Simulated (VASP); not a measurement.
# MnHg (Pm-3m) in VASP: notebook

Runs on MnHg. Level: PBE. Tasks: single point.

Program: VASP 6.6.1. These are calculated values, not measurements. Logs are shortened: lines on timing, memory, paths and dates and some standing lists are left out, and cuts for length are marked.

## 1. The cell of the first run

Symmetry: Pm-3m, No. 221, cubic system. The conventional cell has a = 3.503 Å, b = 3.503 Å, c = 3.503 Å, α = 90.00°, β = 90.00°, γ = 90.00°. Mn (site symmetry m-3m) has 8 Hg at 3.03 Å and 6 Mn at 3.50 Å within 4.0 Å. Within 4.0 Å of Hg (site symmetry m-3m) lie 8 Mn at 3.03 Å and 6 Hg at 3.50 Å.

## 2. Single point, PBE (21.49 Å³/atom)

Input file INCAR:

```
PREC = Accurate
ENCUT = 520
EDIFF = 1E-7
ISMEAR = -1
SIGMA = 0.1
LREAL = F
LASPH = T
NELM = 60
ALGO = Normal
ISIF = 2
LWAVE = F
LCHARG = F
GGA = PE
NBANDS = 20
```

Input file KPOINTS:

```
regular mesh
0
Gamma
  10 10 10
```

Input file POSCAR:

```
MnHg
1.0
    3.5030327844      0.0000000000      0.0000000000
    0.0000000000      3.5030327844      0.0000000000
    0.0000000000      0.0000000000      3.5030327844
Mn Hg
1 1
Direct
    0.5000000000      0.5000000000      0.5000000000
    0.0000000000      0.0000000000      0.0000000000
```

Potentials or basis: VASP PAW PBE potentials, release 64 (Mn_pv, Hg).

Run with:

```console
$ cat potpaw_PBE.64/Mn_pv/POTCAR potpaw_PBE.64/Hg/POTCAR > POTCAR
$ mpirun -np 1 vasp_std > vasp.out
```

OUTCAR:

```text
PREC = Accurate
   ENCUT = 520
   EDIFF = 1E-7
   ISMEAR = -1
   LREAL = F
   LASPH = T
   NELM = 60
   ISIF = 2
   GGA = PE

 ion  position               nearest neighbor table
   1  0.500  0.500  0.500-   2 3.03   2 3.03   2 3.03   2 3.03   2 3.03   2 3.03   2 3.03   2 3.03

   2  0.000  0.000  0.000-   1 3.03   1 3.03   1 3.03   1 3.03   1 3.03   1 3.03   1 3.03   1 3.03

  LATTYP: Found a simple cubic cell.
 ALAT       =     3.5030327844

  Lattice vectors:

 A1 = (   3.5030327844,   0.0000000000,   0.0000000000)
 A2 = (   0.0000000000,   3.5030327844,   0.0000000000)
 A3 = (   0.0000000000,   0.0000000000,   3.5030327844)

Analysis of symmetry for initial positions (statically):
=====================================================================
 Subroutine PRICEL returns:
 Original cell was already a primitive cell.

 Routine SETGRP: Setting up the symmetry group for a
 simple cubic supercell.

 Subroutine GETGRP returns: Found 48 space group operations
 (whereof 48 operations were pure point group operations)
 out of a pool of 48 trial point group operations.

The static configuration has the point symmetry O_h .

Analysis of symmetry for dynamics (positions and initial velocities):
=====================================================================
 Subroutine PRICEL returns:
 Original cell was already a primitive cell.

 Routine SETGRP: Setting up the symmetry group for a
 simple cubic supercell.

 Subroutine GETGRP returns: Found 48 space group operations
 (whereof 48 operations were pure point group operations)
 out of a pool of 48 trial point group operations.

The dynamic configuration has the point symmetry O_h .

 Subroutine INISYM returns: Found 48 space group operations
 (whereof 48 operations are pure point group operations),
 and found     1 'primitive' translations

----------------------------------------------------------------------------------------

                                     Primitive cell

  volume of cell :      42.9866

  direct lattice vectors                    reciprocal lattice vectors
     3.503032784  0.000000000  0.000000000     0.285466926  0.000000000  0.000000000
     0.000000000  3.503032784  0.000000000     0.000000000  0.285466926  0.000000000
     0.000000000  0.000000000  3.503032784     0.000000000  0.000000000  0.285466926

  length of vectors
     3.503032784  3.503032784  3.503032784     0.285466926  0.285466926  0.285466926

  position of ions in fractional coordinates (direct lattice)
     0.500000000  0.500000000  0.500000000
     0.000000000  0.000000000  0.000000000

  ion indices of the primitive-cell ions
   primitive index   ion index
                 1           1
                 2           2

----------------------------------------------------------------------------------------

 KPOINTS: regular mesh

Automatic generation of k-mesh.
 Grid dimensions read from file:
 generate k-points for:   10   10   10

 Generating k-lattice:

  Cartesian coordinates                     Fractional coordinates (reciprocal lattice)
     0.028546693  0.000000000  0.000000000     0.100000000  0.000000000  0.000000000
     0.000000000  0.028546693  0.000000000     0.000000000  0.100000000  0.000000000
     0.000000000  0.000000000  0.028546693     0.000000000  0.000000000  0.100000000

  Length of vectors
     0.028546693  0.028546693  0.028546693

  Shift w.r.t. Gamma in fractional coordinates (k-lattice)
     0.000000000  0.000000000  0.000000000

 Subroutine IBZKPT returns following result:
 ===========================================

 Found     56 irreducible k-points:

 Following reciprocal coordinates:
            Coordinates               Weight
  0.000000  0.000000  0.000000      1.000000
  0.100000  0.000000  0.000000      6.000000
  0.200000  0.000000  0.000000      6.000000
  0.300000  0.000000  0.000000      6.000000
  0.400000  0.000000  0.000000      6.000000
  0.500000  0.000000  0.000000      3.000000
[... 16 lines left out ...]
  0.200000  0.100000  0.100000     24.000000
  0.300000  0.100000  0.100000     24.000000
 [... further k-points ...]
   k-points           NKPTS =     56   k-points in BZ     NKDIM =     56   number of bands    NBANDS=     20
   number of dos      NEDOS =    301   number of ions     NIONS =      2
   total plane-waves  NPLWV =  21952
   dimension x,y,z NGX =    28 NGY =   28 NGZ =   28
   dimension x,y,z NGXF=    56 NGYF=   56 NGZF=   56
   ions per type =               1   1
   NGX,Y,Z   is equivalent  to a cutoff of  13.29, 13.29, 13.29 a.u.
   NGXF,Y,Z  is equivalent  to a cutoff of  26.58, 26.58, 26.58 a.u.
 SYSTEM =  unknown system
   PREC   = accura    normal or accurate (medium, high low for compatibility)
   ISTART =      0    job   : 0-new  1-cont  2-samecut
   ICHARG =      2    charge: 1-file 2-atom 10-const
   ISPIN  =      1    spin polarized calculation?
   LNONCOLLINEAR =      F non collinear calculations
   LSORBIT =      F    spin-orbit coupling
   LASPH  =      T    aspherical Exc in radial PAW
   ENCUT  =  520.0 eV  38.22 Ry    6.18 a.u.   6.51  6.51  6.51*2*pi/ulx,y,z
   NELM   =     60;   NELMIN=  2; NELMDL= -5     # of ELM steps
   EDIFF  = 0.1E-06   stopping-criterion for ELM
   LREAL  =      F    real-space projection
   EDIFFG = 0.1E-05   stopping-criterion for IOM
   NSW    =      0    number of steps for IOM
   IBRION =     -1    ionic relax: 0-MD 1-quasi-New 2-CG
   NFREE  =      0    steps in history (QN), initial steepest desc. (CG)
   ISIF   =      2    stress and relaxation
   ISYM   =      2    0-nonsym 1-usesym 2-fastsym
   POTIM  = 0.5000    time-step for ionic-motion
   TEBEG  =    0.0;   TEEND  =   0.0 temperature during run
   PSTRESS=    0.0 pullay stress
   NELECT =      25.0000    total number of electrons
   NUPDOWN=      -1.0000    fix difference up-down
   EMIN   =  10.00;   EMAX   =-10.00  energy-range for DOS
   EFERMI =   0.00;   METHOD = LEGACY
   ISMEAR =    -1;   SIGMA  =   0.10  broadening in eV -4-tet -1-fermi 0-gaus
   EFERMI_NEDOS =   21; number of points for ismear=-14 and -15
   IALGO  =     38    algorithm
   IMIX   =      4    mixing-type and parameters
     AMIX     =   0.40;   BMIX     =  1.00
     AMIX_MAG =   1.60;   BMIX_MAG =  1.00
  volume/ion in A,a.u.               =      21.49       145.04
  Fermi-wavevector in a.u.,A,eV,Ry     =   1.366503  2.582316 25.406578  1.867331
  Thomas-Fermi vector in A             =   2.492638
   LORBIT       =      0    0 simple, 1 ext, 2 COOP (PROOUT), +10 PAW based schemes
   GGA     = PE    functional components
   LHFCALC =     F    Hartree Fock is set to
   AEXX    =    0.0000 exact exchange contribution
   IVDW    =     0    specifies the selected vdW correction
   LEPSILON=     F    determine dielectric tensor
   LRPA    =     F    only Hartree local field effects (RPA)
 non-spin polarized calculation
  energy-cutoff  :      520.00
  volume of cell :       42.99
 maximum number of plane-waves:      1189
 NGX is ok and might be reduce to    28
   NGX = 13   NGY = 13   NGZ = 13

 number of electron      25.0000017 magnetization

 Free energy of the ion-electron system (eV)
  ---------------------------------------------------
  ext. energy  EPLUGINS =         0.00000000
  ---------------------------------------------------
  free energy    TOTEN  =        -6.41970897 eV

  energy without entropy =       -6.18309739  energy(sigma->0) =       -6.30140318

 E-fermi :   3.3585     XC(G=0): -10.8521

 val. band max:        3.3541483761   @ k =   0.3000   0.3000   0.2000
 cond. band min:       3.3621310283   @ k =   0.3000   0.2000   0.2000
 fundamental gap:      0.0079826522
 Fermi energy:         3.3585400630

 k-point     1 :       0.0000    0.0000    0.0000
  band No.  band energies     occupation
      1     -44.2173      2.00000
      2     -44.2173      2.00000
      3     -44.2173      2.00000
      4      -4.3908      2.00000
      5      -3.7004      2.00000
      6      -3.7004      2.00000
[... 12 lines left out ...]
     19      14.3013      0.00000
     20      14.3013      0.00000

 k-point     2 :       0.1000    0.0000    0.0000
  band No.  band energies     occupation
      1     -44.2181      2.00000
      2     -44.2172      2.00000
      3     -44.2172      2.00000
      4      -4.2583      2.00000
      5      -3.6866      2.00000
      6      -3.6446      2.00000
[... 12 lines left out ...]
     19      14.3381      0.00000
     20      15.0414      0.00000

 k-point     3 :       0.2000    0.0000    0.0000
  band No.  band energies     occupation
      1     -44.2202      2.00000
      2     -44.2171      2.00000
      3     -44.2171      2.00000
      4      -3.9374      2.00000
      5      -3.6502      2.00000
      6      -3.4162      2.00000
[... 12 lines left out ...]
     19      14.4513      0.00000
     20      17.1024      0.00000

 k-point     4 :       0.3000    0.0000    0.0000
  band No.  band energies     occupation
      1     -44.2228      2.00000
      2     -44.2169      2.00000
      3     -44.2169      2.00000
      4      -3.6886      2.00000
      5      -3.6043      2.00000
      6      -3.0842      2.00000
[... 12 lines left out ...]
     19      14.6453      0.00000
     20      16.9239      0.00000

 k-point     5 :       0.4000    0.0000    0.0000
  band No.  band energies     occupation
      1     -44.2249      2.00000
      2     -44.2168      2.00000
      3     -44.2168      2.00000
      4      -3.5664      2.00000
      5      -3.5636      2.00000
      6      -3.1443      2.00000
[... 12 lines left out ...]
     19      14.9037      0.00000
     20      15.4119      0.00000
[... 353 lines left out ...]
      6      -3.2077      2.00000
[... 12 lines left out ...]
     19      15.1385      0.00000
     20      15.1385      0.00000

 k-point    22 :       0.1000    0.1000    0.1000
  band No.  band energies     occupation
      1     -44.2180      2.00000
      2     -44.2179      2.00000
      3     -44.2179      2.00000
      4      -3.9938      2.00000
      5      -3.6026      2.00000
      6      -3.6026      2.00000
[... 12 lines left out ...]
     19      15.3193      0.00000
     20      15.3193      0.00000

 k-point    23 :       0.2000    0.1000    0.1000
  band No.  band energies     occupation
      1     -44.2201      2.00000
      2     -44.2178      2.00000
      3     -44.2178      2.00000
      4      -3.7072      2.00000
      5      -3.5698      2.00000
      6      -3.3894      2.00000
[... 12 lines left out ...]
     19      15.4425      0.00000
     20      16.7185      0.00000

 k-point    24 :       0.3000    0.1000    0.1000
  band No.  band energies     occupation
      1     -44.2227      2.00000
      2     -44.2176      2.00000
      3     -44.2176      2.00000
      4      -3.5366      2.00000
      5      -3.5280      2.00000
      6      -3.2006      2.00000
[... 12 lines left out ...]
     19      15.0046      0.00000
     20      15.0177      0.00000

 [... further k-points ...]

------------------------ aborting loop because EDIFF is reached ----------------------------------------

  FORCE on cell =-STRESS in cart. coord.  units (eV):
  Direction    XX          YY          ZZ          XY          YZ          ZX
  --------------------------------------------------------------------------------------
  -------------------------------------------------------------------------------------
  Total       -5.0597431     -5.0597431     -5.0597431     -0.0000000     -0.0000000      0.0000000
  in kB     -188.5846967   -188.5846967   -188.5846967     -0.0000000     -0.0000000      0.0000000
  external PRESSURE =    -188.5846967 kB  Pullay stress =       0.0000000 kB

 VOLUME and BASIS-vectors are now :
 -----------------------------------------------------------------------------
  energy-cutoff  :      520.00
  volume of cell :       42.99
      direct lattice vectors                 reciprocal lattice vectors
     3.503032784  0.000000000  0.000000000     0.285466926  0.000000000  0.000000000
     0.000000000  3.503032784  0.000000000     0.000000000  0.285466926  0.000000000
     0.000000000  0.000000000  3.503032784     0.000000000  0.000000000  0.285466926

 POSITION                                       TOTAL-FORCE (eV/Angst)
 -----------------------------------------------------------------------------------
      1.75152      1.75152      1.75152         0.000000      0.000000      0.000000
      0.00000      0.00000      0.00000         0.000000      0.000000      0.000000
 -----------------------------------------------------------------------------------
    total drift:                                0.000000      0.000000      0.000000

  FREE ENERGIE OF THE ION-ELECTRON SYSTEM (eV)
  ---------------------------------------------------
  free  energy   TOTEN  =        -6.4197089662 eV

  energy  without entropy=       -6.1830973893  energy(sigma->0) =       -6.30140318
```

Run time: 64 s. Hardware: 1 thread of Intel Xeon 8259CL, shared host; peak memory 0.19 GiB.

What came out:

- Free energy: -6.4197 eV
- Pressure: -18.9 GPa
- Band gap on the k mesh: zero (an odd number of electrons rules out a gap without spin polarisation)

Caveat: the cell stands under tension; spin-orbit coupling is left out, which moves the levels of the heavy elements; the run has no spin polarisation. Spin polarisation is off, so any magnetic state and its effect on volume and gap are missing.

## 3. Single point, PBE, collinear spin, ferromagnetic start (13.11 Å³/atom)

This run uses another cell than the first one, of 13.11 Å³/atom.

Input file INCAR:

```
PREC     = Accurate       # precision mode
ENCUT    = 520            # plane-wave cutoff, eV
EDIFF    = 1E-7           # SCF threshold, eV
ISMEAR   = -1             # smearing method
SIGMA    = 0.1            # smearing width, eV
LREAL    = False          # projectors in reciprocal space
LASPH    = True           # aspherical terms in the spheres
NELM     = 150            # most SCF steps
ALGO     = Normal         # electronic algorithm
ISIF     = 2              # what is computed and relaxed
LWAVE    = False          # write WAVECAR
LCHARG   = True           # write CHGCAR
ISPIN    = 2              # spin polarisation
MAGMOM   = 4 0            # initial moments
LORBIT   = 11             # projections on sites
LMAXMIX  = 4              # l up to which the mixer works
GGA      = PE             # functional
LELF     = True           # ELF
LVHAR    = True         
NBANDS   = 24             # bands
```

KPOINTS is that of step 2.

Input file POSCAR:

```
MnHg
1.0
    2.9711713470      0.0000000000      0.0000000000
    0.0000000000      2.9711713470      0.0000000000
    0.0000000000      0.0000000000      2.9711713470
Mn Hg
1 1
Direct
    0.5000000000      0.5000000000      0.5000000000
    0.0000000000      0.0000000000      0.0000000000
```

Potentials or basis: VASP PAW PBE potentials, release 64 (Mn_pv, Hg).

Run with:

```console
$ cat potpaw_PBE.64/Mn_pv/POTCAR potpaw_PBE.64/Hg/POTCAR > POTCAR
$ mpirun -np 1 vasp_std > vasp.out
```

Wall time 94 s (1 thread of Intel Xeon 8259CL, shared host); peak memory 0.19 GiB.

It converged, with:

| Property | Result |
| --- | --- |
| Free energy | -7.1371 eV |
| Pressure | 58.3 GPa |
| Net moment | 2.73 μB per cell |
| Site moments | Mn +2.73; Hg -0.04 μB |
| Valence electrons inside the program's atomic spheres | Mn 11.87; Hg 11.01 |

Levels at points of the mesh, in eV from the Fermi level:
Spin up:
| k point | band 11 | band 12 | band 13 | band 14 | band 15 | band 16 | band 17 | band 18 |
| --- | --- | --- | --- | --- | --- | --- | --- | --- |
| (0.00, 0.00, 0.00) | -2.10 | -0.84 | -0.84 | -0.84 | 6.57 | 6.57 | 6.57 | 14.38 |
| (0.50, 0.00, 0.00) | -3.05 | -2.27 | -2.27 | -1.35 | -0.02 | 13.67 | 13.67 | 14.30 |
| (0.50, 0.50, 0.00) | -1.99 | -1.71 | -0.77 | -0.77 | -0.58 | 3.28 | 6.23 | 13.85 |
| (0.50, 0.50, 0.50) | -4.09 | -0.53 | -0.53 | 2.68 | 6.23 | 6.23 | 6.23 | 7.45 |
Spin down:
```
           k point  band 8  band 9  band 10  band 11  band 12  band 13  band 14  band 15
(0.00, 0.00, 0.00)   -7.62   -7.62    -0.13    -0.13     1.84     1.84     1.84     6.89
(0.50, 0.00, 0.00)   -7.37   -5.71    -4.72    -1.13     0.09     0.09     1.37     2.31
(0.50, 0.50, 0.00)   -6.56   -3.45    -1.82    -1.82     0.32     1.76     1.76     1.95
(0.50, 0.50, 0.50)   -6.50   -2.60    -2.60    -2.60     2.01     2.01     2.61     7.53
```

Caveat: the cell stands under pressure; spin-orbit coupling is left out, which moves the levels of the heavy elements.

(Continued in part 2 of 3.)

The gap in the log of VASP goes by the Fermi energy; the results here count the filled bands.